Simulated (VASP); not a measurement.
# Cu (P6_3/mmc) in VASP: further runs

The runs below take Cu through single point, relaxation of cell and atoms, with LDA.

Everything below comes from runs of VASP 6.6.1. Logs are shortened: lines on timing, memory, paths and dates and some standing lists are left out, and cuts for length are marked.

## (1) The cell of the first run

It takes space group P6_3/mmc (No. 194, hexagonal). Conventional cell: a = 2.439 Å, b = 2.439 Å, c = 3.956 Å, α = 90.00°, β = 90.00°, γ = 120.00°. Within 3.2 Å of Cu (site symmetry -6m2) lie 12 Cu at 2.43 to 2.44 Å.

This isn't the form of Cu at room conditions, which is fcc.

## (2) Single point, LDA

Contents of INCAR:

```
SYSTEM = Cu
  PREC = Accurate
  ENCUT = 600
  EDIFF = 1E-6
  ISMEAR = 0
  SIGMA = 0.1
  LREAL = .False.
  LASPH = .True.
  NELM = 120
  ALGO = Normal
  ISIF = 2
  LWAVE = .False.
  LCHARG = .False.
  GGA = CA
  NBANDS = 18
  GGA_COMPAT = .False.
```

Contents of KPOINTS:

```
Automatic mesh
0
Gamma
  10 10 6
  0 0 0
```

Contents of POSCAR:

```
Cu
1.0
    2.4393513529      0.0000000000      0.0000000000
   -1.2196756764      2.1125402404      0.0000000000
    0.0000000000      0.0000000000      3.9560597387
Cu
2
Direct
    0.3333333333      0.6666666667      0.2500000000
    0.6666666667      0.3333333333      0.7500000000
```

Potentials or basis: VASP PAW LDA potentials, release 64 (Cu).

Started as:

```
$ cat potpaw_LDA.64/Cu/POTCAR > POTCAR
$ mpirun -np 1 vasp_std > vasp.out
```

OUTCAR:

```text
SYSTEM = Cu
   PREC = Accurate
   ENCUT = 600
   EDIFF = 1E-6
   ISMEAR = 0
   LREAL = .False.
   LASPH = .True.
   NELM = 120
   ISIF = 2
   GGA = CA

 ion  position               nearest neighbor table
   1  0.333  0.667  0.250-   2 2.43   2 2.43   2 2.43   2 2.43   2 2.43   2 2.43
   2  0.667  0.333  0.750-   1 2.43   1 2.43   1 2.43   1 2.43   1 2.43   1 2.43

  LATTYP: Found a hexagonal cell.
 ALAT       =     2.4393513529
 C/A-ratio  =     1.6217670874

  Lattice vectors:

 A1 = (   2.4393513529,   0.0000000000,   0.0000000000)
 A2 = (  -1.2196756764,   2.1125402404,   0.0000000000)
 A3 = (   0.0000000000,   0.0000000000,   3.9560597387)

Analysis of symmetry for initial positions (statically):
=====================================================================
 Subroutine PRICEL returns:
 Original cell was already a primitive cell.

 Routine SETGRP: Setting up the symmetry group for a
 hexagonal supercell.

 Subroutine GETGRP returns: Found 24 space group operations
 (whereof 12 operations were pure point group operations)
 out of a pool of 24 trial point group operations.

The static configuration has the point symmetry D_3d.
 The point group associated with its full space group is D_6h.

Analysis of symmetry for dynamics (positions and initial velocities):
=====================================================================
 Subroutine PRICEL returns:
 Original cell was already a primitive cell.

 Routine SETGRP: Setting up the symmetry group for a
 hexagonal supercell.

 Subroutine GETGRP returns: Found 24 space group operations
 (whereof 12 operations were pure point group operations)
 out of a pool of 24 trial point group operations.

The dynamic configuration has the point symmetry D_3d.
 The point group associated with its full space group is D_6h.

 Subroutine INISYM returns: Found 24 space group operations
 (whereof 12 operations are pure point group operations),
 and found     1 'primitive' translations

----------------------------------------------------------------------------------------

                                     Primitive cell

  volume of cell :      20.3865

  direct lattice vectors                    reciprocal lattice vectors
     2.439351353  0.000000000  0.000000000     0.409945045  0.236681882  0.000000000
    -1.219675676  2.112540240  0.000000000     0.000000000  0.473363764  0.000000000
     0.000000000  0.000000000  3.956059739     0.000000000  0.000000000  0.252776769

  length of vectors
     2.439351353  2.439351353  3.956059739     0.473363764  0.473363764  0.252776769

  position of ions in fractional coordinates (direct lattice)
     0.333333333  0.666666667  0.250000000
     0.666666667  0.333333333  0.750000000

  ion indices of the primitive-cell ions
   primitive index   ion index
                 1           1
                 2           2

----------------------------------------------------------------------------------------

 KPOINTS: Automatic mesh

Automatic generation of k-mesh.
 Grid dimensions read from file:
 generate k-points for:   10   10    6

 Generating k-lattice:

  Cartesian coordinates                     Fractional coordinates (reciprocal lattice)
     0.040994504  0.023668188  0.000000000     0.100000000 -0.000000000  0.000000000
     0.000000000  0.047336376  0.000000000     0.000000000  0.100000000  0.000000000
     0.000000000  0.000000000  0.042129462     0.000000000  0.000000000  0.166666667

  Length of vectors
     0.047336376  0.047336376  0.042129462

  Shift w.r.t. Gamma in fractional coordinates (k-lattice)
     0.000000000  0.000000000  0.000000000

 Subroutine IBZKPT returns following result:
 ===========================================

 Found     56 irreducible k-points:

 Following reciprocal coordinates:
            Coordinates               Weight
  0.000000  0.000000  0.000000      1.000000
  0.100000 -0.000000  0.000000      6.000000
  0.200000 -0.000000  0.000000      6.000000
  0.300000  0.000000  0.000000      6.000000
  0.400000 -0.000000  0.000000      6.000000
  0.500000 -0.000000  0.000000      3.000000
[... 16 lines left out ...]
  0.300000  0.100000  0.166667     24.000000
  0.400000  0.100000  0.166667     24.000000
 [... further k-points ...]
   k-points           NKPTS =     56   k-points in BZ     NKDIM =     56   number of bands    NBANDS=     18
   number of dos      NEDOS =    301   number of ions     NIONS =      2
   total plane-waves  NPLWV =  12800
   dimension x,y,z NGX =    20 NGY =   20 NGZ =   32
   dimension x,y,z NGXF=    40 NGYF=   40 NGZF=   64
   ions per type =               2
   NGX,Y,Z   is equivalent  to a cutoff of  13.63, 13.63, 13.45 a.u.
   NGXF,Y,Z  is equivalent  to a cutoff of  27.26, 27.26, 26.89 a.u.
 SYSTEM =  Cu
   PREC   = accura    normal or accurate (medium, high low for compatibility)
   ISTART =      0    job   : 0-new  1-cont  2-samecut
   ICHARG =      2    charge: 1-file 2-atom 10-const
   ISPIN  =      1    spin polarized calculation?
   LNONCOLLINEAR =      F non collinear calculations
   LSORBIT =      F    spin-orbit coupling
   LASPH  =      T    aspherical Exc in radial PAW
   ENCUT  =  600.0 eV  44.10 Ry    6.64 a.u.   4.87  4.87  7.90*2*pi/ulx,y,z
   NELM   =    120;   NELMIN=  2; NELMDL= -5     # of ELM steps
   EDIFF  = 0.1E-05   stopping-criterion for ELM
   LREAL  =      F    real-space projection
   EDIFFG = 0.1E-04   stopping-criterion for IOM
   NSW    =      0    number of steps for IOM
   IBRION =     -1    ionic relax: 0-MD 1-quasi-New 2-CG
   NFREE  =      0    steps in history (QN), initial steepest desc. (CG)
   ISIF   =      2    stress and relaxation
   ISYM   =      2    0-nonsym 1-usesym 2-fastsym
   POTIM  = 0.5000    time-step for ionic-motion
   TEBEG  =    0.0;   TEEND  =   0.0 temperature during run
   PSTRESS=    0.0 pullay stress
   NELECT =      22.0000    total number of electrons
   NUPDOWN=      -1.0000    fix difference up-down
   EMIN   =  10.00;   EMAX   =-10.00  energy-range for DOS
   EFERMI =   0.00;   METHOD = LEGACY
   ISMEAR =     0;   SIGMA  =   0.10  broadening in eV -4-tet -1-fermi 0-gaus
   EFERMI_NEDOS =   21; number of points for ismear=-14 and -15
   IALGO  =     38    algorithm
   IMIX   =      4    mixing-type and parameters
     AMIX     =   0.40;   BMIX     =  1.00
     AMIX_MAG =   1.60;   BMIX_MAG =  1.00
  volume/ion in A,a.u.               =      10.19        68.79
  Fermi-wavevector in a.u.,A,eV,Ry     =   1.679197  3.173222 38.364385  2.819703
  Thomas-Fermi vector in A             =   2.763152
   LORBIT       =      0    0 simple, 1 ext, 2 COOP (PROOUT), +10 PAW based schemes
   GGA     = CA    functional components
   LHFCALC =     F    Hartree Fock is set to
   AEXX    =    0.0000 exact exchange contribution
   IVDW    =     0    specifies the selected vdW correction
   LEPSILON=     F    determine dielectric tensor
   LRPA    =     F    only Hartree local field effects (RPA)
 non-spin polarized calculation
 Gauss-broadening in eV      SIGMA  =   0.10
  energy-cutoff  :      600.00
  volume of cell :       20.39
 maximum number of plane-waves:       694
 NGX is ok and might be reduce to    20

 number of electron      22.0000020 magnetization

 Free energy of the ion-electron system (eV)
  ---------------------------------------------------
  ext. energy  EPLUGINS =         0.00000000
  ---------------------------------------------------
  free energy    TOTEN  =        -9.30729730 eV

  energy without entropy =       -9.30253750  energy(sigma->0) =       -9.30491740

 E-fermi :   9.2373     XC(G=0): -13.9862

 val. band max:        9.1517583783   @ k =   0.5000  -0.0000   0.1667
 cond. band min:       9.2377897380   @ k =   0.4000   0.1000   0.3333
 fundamental gap:      0.0860313597
 Fermi energy:         9.2372620279

 k-point     1 :       0.0000    0.0000    0.0000
  band No.  band energies     occupation
      1      -1.1912      2.00000
      2       3.3224      2.00000
      3       5.7884      2.00000
      4       5.8400      2.00000
      5       5.8400      2.00000
      6       6.1117      2.00000
[... 10 lines left out ...]
     17      34.7898      0.00000
     18      34.7949      0.00000

 k-point     2 :       0.1000   -0.0000    0.0000
  band No.  band energies     occupation
      1      -0.8347      2.00000
      2       3.5288      2.00000
      3       5.5736      2.00000
      4       5.9846      2.00000
      5       5.9929      2.00000
      6       6.0690      2.00000
[... 10 lines left out ...]
     17      35.2123      0.00000
     18      35.8291      0.00000

 k-point     3 :       0.2000   -0.0000    0.0000
  band No.  band energies     occupation
      1       0.1912      2.00000
      2       3.9935      2.00000
      3       5.2892      2.00000
      4       5.3068      2.00000
      5       5.8529      2.00000
      6       6.1483      2.00000
[... 10 lines left out ...]
     17      31.1783      0.00000
     18      33.9776      0.00000

 k-point     4 :       0.3000    0.0000    0.0000
  band No.  band energies     occupation
      1       1.7004      2.00000
      2       4.1928      2.00000
      3       4.6435      2.00000
      4       5.2120      2.00000
      5       5.8410      2.00000
      6       5.9307      2.00000
[... 375 lines left out ...]
      4       5.1175      2.00000
      5       5.6971      2.00000
      6       5.9668      2.00000
[... 10 lines left out ...]
     17      30.0616      0.00000
     18      32.2833      0.00000

 k-point    23 :       0.3000    0.1000    0.1667
  band No.  band energies     occupation
      1       2.8107      2.00000
      2       4.2487      2.00000
      3       4.4366      2.00000
      4       5.0865      2.00000
      5       5.7225      2.00000
      6       6.0193      2.00000
[... 10 lines left out ...]
     17      28.5521      0.00000
     18      28.8265      0.00000

 k-point    24 :       0.4000    0.1000    0.1667
  band No.  band energies     occupation
      1       3.5572      2.00000
      2       4.0543      2.00000
      3       4.4946      2.00000
      4       4.9849      2.00000
      5       5.6928      2.00000
      6       6.2124      2.00000
[... 10 lines left out ...]
     17      25.1035      0.00000
     18      28.1109      0.00000

 [... further k-points ...]

------------------------ aborting loop because EDIFF is reached ----------------------------------------

  FORCE on cell =-STRESS in cart. coord.  units (eV):
  Direction    XX          YY          ZZ          XY          YZ          ZX
  --------------------------------------------------------------------------------------
  -------------------------------------------------------------------------------------
  Total        2.0535416      2.0535416      2.0333820      0.0000000      0.0000000      0.0000000
  in kB      161.3882469    161.3882469    159.8038974      0.0000000      0.0000000      0.0000000
  external PRESSURE =     160.8601304 kB  Pullay stress =       0.0000000 kB

 VOLUME and BASIS-vectors are now :
 -----------------------------------------------------------------------------
  energy-cutoff  :      600.00
  volume of cell :       20.39
      direct lattice vectors                 reciprocal lattice vectors
     2.439351353  0.000000000  0.000000000     0.409945045  0.236681882  0.000000000
    -1.219675676  2.112540240  0.000000000     0.000000000  0.473363764  0.000000000
     0.000000000  0.000000000  3.956059739     0.000000000  0.000000000  0.252776769

 POSITION                                       TOTAL-FORCE (eV/Angst)
 -----------------------------------------------------------------------------------
     -0.00000      1.40836      0.98901         0.000000      0.000000      0.000000
      1.21968      0.70418      2.96704        -0.000000     -0.000000     -0.000000
 -----------------------------------------------------------------------------------
    total drift:                               -0.000000      0.000000     -0.000000

  FREE ENERGIE OF THE ION-ELECTRON SYSTEM (eV)
  ---------------------------------------------------
  free  energy   TOTEN  =        -9.3072972969 eV

  energy  without entropy=       -9.3025375012  energy(sigma->0) =       -9.30491740
```

Wall time 9.6 s (1 thread of Intel Xeon 8481C, shared host); peak memory 0.14 GiB.

Results:

| Quantity | Value |
| --- | --- |
| Free energy | -9.3073 eV |
| Pressure | 16.1 GPa |
| Band gap on the k mesh | zero (bands 11 and 12 overlap by 5.57 eV) |

Caveat: the cell stands under pressure.

[end of part 1 of 2]

The gap in the log of VASP goes by the Fermi energy; the results here count the filled bands.